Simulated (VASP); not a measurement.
CaSe:

```
CELL_PARAMETERS angstrom
0.00000 2.96753 2.96753
2.96753 0.00000 2.96753
2.96753 2.96753 0.00000
ATOMIC_POSITIONS crystal
Ca 0.00000 0.00000 0.00000
Se 0.50000 0.50000 0.50000
```

Base run:

- Program: VASP 6.6.1
- Functional: PBE
- Potentials or basis: VASP PAW PBE potentials, release 64 (Ca_sv, Se)
- Cutoff: 500 eV
- k mesh: 10 × 10 × 10
- Occupations: gaussian, width 0.01 eV
- Spin: no spin polarisation

Its results: band gap on the k mesh 2.05 eV (least direct gap 2.97 eV); pressure 0.7 GPa.

The run is repeated on the same cell with these changes: functional from PBE to HSE06; cutoff from 500 eV to 400 eV; k mesh from 10 × 10 × 10 to 4 × 4 × 4. What comes out?

Band gap on the k mesh 3.01 eV (least direct gap 4.04 eV); pressure 0.3 GPa.

Several settings changed at once.

Caveats: some runs use coarse meshes; the PAW data sets were made with another functional, which shifts forces and pressure a little (at least some runs).

A k mesh can miss the band edges.

Wall-clock times with 2 atoms in the input: PBE single point, 41 s; HSE06 single point, 8.4 min. They ran on one MPI rank of Intel Xeon Platinum 8259CL (Skylake/Cascade Lake). Each time covers all that its run computed. The hosts were shared with other jobs, which can slow a run.
